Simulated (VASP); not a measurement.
Set up this calculation in VASP 6.6.1, as the native input.

```yaml
Task: single point
Functional: PBE
Potentials_or_basis: VASP PAW PBE potentials, release 64 (Mg, Zr_sv, H)
Cutoff: 520 eV
k_mesh: 10 × 10 × 8
Occupations: gaussian, width 0.1 eV
Spin: no spin polarisation
Dipole_correction: no
Further_INCAR_settings: ALGO = Normal; EDIFF = 1e-06; NBANDS = 18
```

The structure of MgZrH5 lies in POSCAR:

```
MgZrH5
1.0
    3.5138800343      0.0000000000      0.0000000000
    0.0000000000      3.5138800343      0.0000000000
    0.0000000000      0.0000000000      4.4075079777
Mg Zr H
1 1 5
Direct
    0.5000000000      0.5000000000      0.0000000000
    0.0000000000      0.0000000000      0.5000000000
    0.0000000000      0.5000000000      0.2646807793
    0.0000000000      0.5000000000      0.7353192207
    0.5000000000      0.0000000000      0.2646807793
    0.5000000000      0.0000000000      0.7353192207
    0.0000000000      0.0000000000      0.0000000000
```

The cell was generated, and may not be a known phase.

The input as run:

INCAR

```
PREC = Accurate
ENCUT = 520
EDIFF = 1E-6
ISMEAR = 0
SIGMA = 0.1
LREAL = F
LASPH = T
NELM = 80
ALGO = Normal
ISIF = 2
LWAVE = F
LCHARG = F
GGA = PE
NBANDS = 18
```

KPOINTS

```
Automatic mesh
0
Gamma
  10 10 8
```

Potentials or basis: VASP PAW PBE potentials, release 64 (Mg, Zr_sv, H).

Run with:

```bash
$ cat potpaw_PBE.64/Mg/POTCAR potpaw_PBE.64/Zr_sv/POTCAR potpaw_PBE.64/H/POTCAR > POTCAR
$ mpirun -np 1 vasp_std > vasp.out
```

Results of the run:

```
Pressure               : -0.3 GPa
Largest force          : 0.009 eV/Å
Band gap on the k mesh : zero (an odd number of electrons rules out a gap without spin polarisation)
```

Caveat: an odd number of electrons without spin polarisation forces a metal; a magnetic or distorted state may lie lower.

Run time: 3.4 min on 1 thread of Intel Xeon 8259CL, on a shared host, peak memory 0.22 GiB.
